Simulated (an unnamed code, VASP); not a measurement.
**Ir8O15: VASP beside the unnamed code**

```
Ir O
1.0
    -0.00005    0.00006    6.31827
     4.52271    4.52067    0.00000
    -4.49570    4.49366    0.00008
Ir O
8 15
Direct
  0.00006 0.00015 0.00033
  0.49907 0.00015 0.00034
  0.01163 0.50009 0.51141
  0.48747 0.50009 0.51145
  0.24956 0.50013 0.95474
  0.74956 0.50020 0.00360
  0.24956 0.00010 0.50219
  0.74956 0.00009 0.50086
  0.00106 0.30852 0.99014
  0.49805 0.30852 0.99013
  0.00234 0.80697 0.50570
  0.49676 0.80696 0.50571
  0.24957 0.50003 0.31761
  0.74954 0.49981 0.31376
  0.24956 0.00000 0.80800
  0.74955 0.00004 0.81036
  0.00109 0.69180 0.99037
  0.49803 0.69179 0.99036
  0.00236 0.19322 0.50588
  0.49675 0.19322 0.50589
  0.74957 0.50023 0.69488
  0.24956 0.00021 0.19206
  0.74957 0.00013 0.19349
```

Alike in both runs: task relaxation of cell and atoms; functional PBE; k mesh 3 × 3 × 3; occupations gaussian, width 0.1 eV; no spin polarisation.

```csv
,VASP,unnamed code
version,VASP 6.6.1,unnamed code
potentials or method,"VASP PAW PBE potentials, release 64 (Ir, O)","scalar-relativistic, plane waves, PAW"
plane-wave cutoff (eV),600,420
valence electrons in the cell,162,226
```

|  | VASP | unnamed code | unnamed code less VASP |
| --- | --- | --- | --- |
| gap on the k mesh at the Fermi level, each at its own relaxed structure (eV) | none | none | - |
| relaxed volume (Å³/atom) | 11.24 | 11.16 | -0.082 |
| relaxed length of the cell vector where the two differ most in proportion (Å) | 6.331 | 6.312 | -0.0186 |

A gap of «none» marks a metal or a gap that the smearing closes. VASP's potentials hold 162 valence electrons a cell and the unnamed code's 226, so a difference there can come from the potentials and not from the codes.

Neither program's run includes spin-orbit coupling.

Run times:

- unnamed code: 132 s of wall time on 4 threads of an Intel Xeon Platinum 8259CL (Skylake/Cascade Lake), started by `dft run input.yaml --threads 4 --pin off --max-ram 9216MiB --backend cpu --events-out ev --progress --plain --runs-dir out`.

Each run was timed once on a host shared with other jobs, which can slow it. The unnamed code's time covers its whole relaxation, of 6 steps. The unnamed code was a development build. These times show the scale of the cost.
